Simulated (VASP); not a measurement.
SmInO:

```
CELL_PARAMETERS angstrom
3.79709 0.00000 0.00000
-1.89855 3.28838 0.00000
0.00000 0.00000 11.30826
ATOMIC_POSITIONS crystal
Sm 0.00000 0.00000 0.10565
Sm 0.00000 0.00000 0.60565
In 0.66667 0.33333 0.33882
In 0.33333 0.66667 0.83882
O 0.66667 0.33333 0.56497
O 0.33333 0.66667 0.06497
```

The cell was generated, and may not be a known phase.

- Program: VASP 6.6.1
- Task: relaxation of cell and atoms
- Functional: PBE
- Potentials or basis: VASP PAW PBE potentials, release 64 (Sm_3, In_d, O), 4f in core
- Cutoff: 600 eV
- k mesh: 12 × 12 × 4
- Occupations: gaussian, width 0.1 eV
- Spin: no spin polarisation

At the start: pressure 0.6 GPa; volume 23.53 Å³/atom.

Problem. How do energy, volume and symmetry change on relaxing?

Solution. Over 14 steps the energy falls by 5.1 meV/atom and the volume is 23.20 Å³/atom (-1.4 %); space group P6_3mc (No. 186, to 0.1 Å) before and after.

The path:
```tsv
step	energy change (eV)	largest force (eV/Å)	pressure (GPa)	volume (Å³)
1	0.0000	0.1078	0.62	141.20
2	-0.0117	0.0546	-0.77	143.07
3	-0.0118	0.0536	-0.64	142.88
4	-0.0209	0.0646	-0.42	141.72
5	-0.0269	0.0780	0.00	139.90
6	-0.0270	0.0784	0.05	139.74
7	-0.0281	0.0558	-0.03	139.73
8	-0.0289	0.0399	-0.13	139.71
9	-0.0295	0.0501	0.16	139.12
10	-0.0295	0.0498	0.15	139.13
11	-0.0301	0.0347	0.09	139.18
12	-0.0306	0.0135	-0.04	139.28
13	-0.0306	0.0154	-0.02	139.27
14	-0.0306	0.0063	0.01	139.20
```

Final structure:
```
Sm In O
1.0
     3.82964    0.00000    0.00000
    -1.91482    3.31656    0.00000
     0.00000    0.00000   10.95948
Sm In O
2 2 2
Direct
  0.00000 0.00000 0.10833
  0.00000 0.00000 0.60833
  0.66667 0.33333 0.34057
  0.33333 0.66667 0.84057
  0.66667 0.33333 0.56055
  0.33333 0.66667 0.06055
```

Caveat: the run has no spin polarisation.

Timing: the PBE cell relaxation behind this (6 atoms in its input) took 25 min on one MPI rank of AMD EPYC 9R45 (Zen 5). The command was `mpirun -np 1 vasp_std > vasp.out`. The host was shared, so the time is rough.
